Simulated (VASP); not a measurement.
# K (Fm-3m) in VASP: notebook, part 2 of 2

VASP 6.6.1. Earlier steps stand in the parts before.

### Step 5. Single point, LDA

This run uses another cell than the first one, of 63.81 Å³/atom.

The input, INCAR:

```
SYSTEM = K
PREC = Accurate ; ENCUT = 500
EDIFF = 1E-6 ; ISMEAR = -1
SIGMA = 0.1 ; LREAL = .False.
LASPH = .True. ; NELM = 120
ALGO = Normal ; ISIF = 2
LWAVE = .False. ; LCHARG = .True.
GGA = CA ; LELF = .True.
LVHAR = .True. ; NBANDS = 10
GGA_COMPAT = .False.
```

The input, KPOINTS:

```
Automatic mesh
0
Gamma
  5 5 5
  0 0 0
```

The input, POSCAR:

```
K
1.0
    0.0000000000      3.1717197780      3.1717197780
    3.1717197780      0.0000000000      3.1717197780
    3.1717197780      3.1717197780      0.0000000000
K
1
Direct
    0.0000000000      0.0000000000      0.0000000000
```

Potentials or basis: VASP PAW LDA potentials, release 64 (K_sv).

Launch:

```console
cat potpaw_LDA.64/K_sv/POTCAR > POTCAR
mpirun -np 1 vasp_std > vasp.out
```

OUTCAR:

```text
SYSTEM = K
   PREC = Accurate
   ENCUT = 500
   EDIFF = 1E-6
   ISMEAR = -1
   LREAL = .False.
   LASPH = .True.
   NELM = 120
   ISIF = 2
   GGA = CA

 ion  position               nearest neighbor table
   1  0.000  0.000  0.000-

  LATTYP: Found a face centered cubic cell.
 ALAT       =     6.3434395560

  Lattice vectors:

 A1 = (   0.0000000000,   3.1717197780,   3.1717197780)
 A2 = (   3.1717197780,   0.0000000000,   3.1717197780)
 A3 = (   3.1717197780,   3.1717197780,   0.0000000000)

Analysis of symmetry for initial positions (statically):
=====================================================================
 Subroutine PRICEL returns:
 Original cell was already a primitive cell.

 Routine SETGRP: Setting up the symmetry group for a
 face centered cubic supercell.

 Subroutine GETGRP returns: Found 48 space group operations
 (whereof 48 operations were pure point group operations)
 out of a pool of 48 trial point group operations.

The static configuration has the point symmetry O_h .

Analysis of symmetry for dynamics (positions and initial velocities):
=====================================================================
 Subroutine PRICEL returns:
 Original cell was already a primitive cell.

 Routine SETGRP: Setting up the symmetry group for a
 face centered cubic supercell.

 Subroutine GETGRP returns: Found 48 space group operations
 (whereof 48 operations were pure point group operations)
 out of a pool of 48 trial point group operations.

The dynamic configuration has the point symmetry O_h .

 Subroutine INISYM returns: Found 48 space group operations
 (whereof 48 operations are pure point group operations),
 and found     1 'primitive' translations

----------------------------------------------------------------------------------------

                                     Primitive cell
[... 96 lines left out ...]
  Fermi-wavevector in a.u.,A,eV,Ry     =   0.852153  1.610335  9.880069  0.726165
  Thomas-Fermi vector in A             =   1.968397
   LORBIT       =      0    0 simple, 1 ext, 2 COOP (PROOUT), +10 PAW based schemes
   GGA     = CA    functional components
   LHFCALC =     F    Hartree Fock is set to
   AEXX    =    0.0000 exact exchange contribution
   IVDW    =     0    specifies the selected vdW correction
   LEPSILON=     F    determine dielectric tensor
   LRPA    =     F    only Hartree local field effects (RPA)
 non-spin polarized calculation
  energy-cutoff  :      500.00
  volume of cell :       63.81
 maximum number of plane-waves:      1639
 NGX is ok and might be reduce to    36

 number of electron       8.9999999 magnetization

 Free energy of the ion-electron system (eV)
  ---------------------------------------------------
  ext. energy  EPLUGINS =         0.00000000
  ---------------------------------------------------
  free energy    TOTEN  =        -1.20312761 eV

  energy without entropy =       -1.19142245  energy(sigma->0) =       -1.19727503

 E-fermi :   0.1016     XC(G=0):  -6.2467

 val. band max:        0.0977040085   @ k =   0.4000   0.4000   0.0000
 cond. band min:       0.5120788890   @ k =  -0.4000   0.2000   0.0000
 fundamental gap:      0.4143748805
 Fermi energy:         0.1015797242

 k-point     1 :       0.0000    0.0000    0.0000
  band No.  band energies     occupation
      1     -31.7226      2.00000
      2     -15.3898      2.00000
      3     -15.3898      2.00000
      4     -15.3898      2.00000
      5      -2.3616      2.00000
      6       4.2276      0.00000
      7       4.2276      0.00000
      8       4.2276      0.00000
      9       5.5631      0.00000
     10       5.5631      0.00000
[... 105 lines left out ...]
 k-point    10 :      -0.4000    0.4000    0.2000
  band No.  band energies     occupation
      1     -31.7128      2.00000
      2     -15.4759      2.00000
      3     -15.4493      2.00000
      4     -15.4239      2.00000
      5       0.6371      0.00940
      6       2.0181      0.00000
      7       2.1669      0.00000
      8       3.8530      0.00000
      9       5.7593      0.00000
     10       5.9996      0.00000

------------------------ aborting loop because EDIFF is reached ----------------------------------------

  FORCE on cell =-STRESS in cart. coord.  units (eV):
  Direction    XX          YY          ZZ          XY          YZ          ZX
  --------------------------------------------------------------------------------------
  -------------------------------------------------------------------------------------
  Total       -0.0123407     -0.0123407     -0.0123407     -0.0000000      0.0000000      0.0000000
  in kB       -0.3098387     -0.3098387     -0.3098387     -0.0000000      0.0000000      0.0000000
  external PRESSURE =      -0.3098387 kB  Pullay stress =       0.0000000 kB

 VOLUME and BASIS-vectors are now :
 -----------------------------------------------------------------------------
  energy-cutoff  :      500.00
  volume of cell :       63.81
      direct lattice vectors                 reciprocal lattice vectors
     0.000000000  3.171719778  3.171719778    -0.157643183  0.157643183  0.157643183
     3.171719778  0.000000000  3.171719778     0.157643183 -0.157643183  0.157643183
     3.171719778  3.171719778  0.000000000     0.157643183  0.157643183 -0.157643183

 POSITION                                       TOTAL-FORCE (eV/Angst)
 -----------------------------------------------------------------------------------
      0.00000      0.00000      0.00000        -0.000000     -0.000000     -0.000000
 -----------------------------------------------------------------------------------
    total drift:                               -0.000000     -0.000000     -0.000000

  FREE ENERGIE OF THE ION-ELECTRON SYSTEM (eV)
  ---------------------------------------------------
  free  energy   TOTEN  =        -1.2031276109 eV

  energy  without entropy=       -1.1914224487  energy(sigma->0) =       -1.19727503
```

stdout:

```text
POSCAR found type information on POSCAR K
 POSCAR found :  1 types and       1 ions
 scaLAPACK will be used
 LDA part: xc-table for (Slater(with rela. corr.)+CA(PZ))
 , standard interpolation
 POSCAR, INCAR and KPOINTS ok, starting setup
 FFT: planning ... GRIDC
 FFT: planning ... GRID_SOFT
 FFT: planning ... GRID
 WAVECAR not read
 entering main loop
```

It took 11 s on 1 thread of AMD EPYC 7R13 (Zen 3), shared host; peak memory 0.13 GiB.

What came out:

| Item | Value |
| --- | --- |
| Free energy | -1.2031 eV |
| Pressure | 0.0 GPa |
| Band gap on the k mesh | zero (an odd number of electrons rules out a gap without spin polarisation) |

### Step 6. The runs side by side

| cell | gap on the mesh (eV) | pressure (GPa) |
| --- | --- | --- |
| a = 2.861 Å, angles 60.0°, 1 atom | none | 41.1 |
| a = 2.639 Å, angles 60.0°, 1 atom | none | 63.9 |
| a = 3.308 Å, angles 60.0°, 1 atom | none | 20.1 |
| a = 4.485 Å, angles 60.0°, 1 atom | none | 0.0 |

Alike in all rows: task single point; level LDA; potentials or basis VASP PAW LDA potentials, release 64 (K_sv); no spin polarisation; k mesh 5 × 5 × 5; cutoff (eV) 500; smearing fermi-dirac 0.1 eV.

Caveats: some runs use coarse meshes.

Absolute energies hang on the potentials; compare differences alone.

The gap in the log of VASP goes by the Fermi energy; the results here count the filled bands.